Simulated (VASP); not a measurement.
Runs of VASP 6.6.1 on GaP. The structure is that of space group F-43m (No. 216), or close to it. The cells are those of the table. 

```csv
task,cell,k mesh,smearing,gap on the mesh (eV),pressure (GPa)
single point,"a = 3.894 Å, angles 60.0°, 2 atoms",8 × 8 × 8,gaussian 0.02 eV,1.57,-0.1
single point,"a = 3.894 Å, angles 60.0°, 2 atoms",10 × 10 × 10,gaussian 0.02 eV,1.57,-0.1
relaxation of cell and atoms,"relaxed from a = 3.847 Å, angles 60.0°, 2 atoms",10 × 10 × 10,gaussian 0.02 eV,1.58,0.0
single point,"a = 3.847 Å, angles 60.0°, 2 atoms",6 × 6 × 6,gaussian 0.1 eV,(a),3.0
```

Alike in all rows: level PBE; potentials or basis VASP PAW PBE potentials, release 64 (Ga_d, P); no spin polarisation; cutoff (eV) 500.

Problem. Fill in the values left out.

Solution. (a) 1.64.

A k mesh can miss the band edges, and the runs leave out spin-orbit coupling on Ga.

Wall times with 2 atoms in the input: PBE single point (3 runs), 28 to 63 s each; PBE cell relaxation, 2.5 min. They ran on one MPI rank of Intel Xeon 8259CL. The times give a sense of scale, and aren't a controlled comparison. The hosts were shared with other jobs, which can slow a run.
